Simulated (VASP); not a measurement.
Here is a VASP 6.6.1 calculation.

Contents of INCAR:

```
SYSTEM = ZnS
ALGO = Normal
EDIFF = 1E-6
ENCUT = 520
GGA = PE
ISIF = 2
ISMEAR = -1
LASPH = .True.
LCHARG = .True.
LELF = .True.
LREAL = .False.
LVHAR = .True.
LWAVE = .False.
NBANDS = 66
NELM = 60
PREC = Accurate
SIGMA = 0.05
```

KPOINTS

```
k-points
0
Gamma
  8 8 2
  0 0 0
```

POSCAR

```
ZnS
1.0
    3.8867640791      0.0000000000      0.0000000000
   -1.9433820395      3.3660364310      0.0000000000
    0.0000000000      0.0000000000     19.0565534549
Zn S
6 6
Direct
    0.3333333333      0.6666666667      0.8333300000
    0.6666666667      0.3333333333      0.3333300000
    0.6666666667      0.3333333333      0.6666700000
    0.3333333333      0.6666666667      0.1666700000
    0.0000000000      0.0000000000      0.5000000000
    0.0000000000      0.0000000000      0.0000000000
    0.3333333333      0.6666666667      0.9583300000
    0.6666666667      0.3333333333      0.4583300000
    0.6666666667      0.3333333333      0.7916700000
    0.3333333333      0.6666666667      0.2916700000
    0.0000000000      0.0000000000      0.6250000000
    0.0000000000      0.0000000000      0.1250000000
```

Potentials or basis: VASP PAW PBE potentials, release 64 (Zn, S).

Launch:

```console
$ cat potpaw_PBE.64/Zn/POTCAR potpaw_PBE.64/S/POTCAR > POTCAR
$ mpirun -np 1 vasp_std > vasp.out
```

What does it give for the largest force?

0.024 eV/Å.

Predict the band gap on the k mesh.

1.91 eV.

Forces on the atoms (eV/Å):
```
Zn   0.000  0.000  0.000
Zn   0.000  0.000  0.000
Zn   0.000  0.000  0.005
Zn   0.000  0.000  0.005
Zn   0.000  0.000 -0.004
Zn   0.000  0.000 -0.004
S    0.000  0.000 -0.023
S    0.000  0.000 -0.023
S    0.000  0.000 -0.003
S    0.000  0.000 -0.003
S    0.000  0.000  0.024
S    0.000  0.000  0.024
```

A k mesh can miss the band edges.

Run time: the PBE single point behind this (12 atoms in its input) took 4 min of wall time on one MPI rank of Intel Xeon 6975P-C (Granite Rapids). The host was shared, so the time is rough.
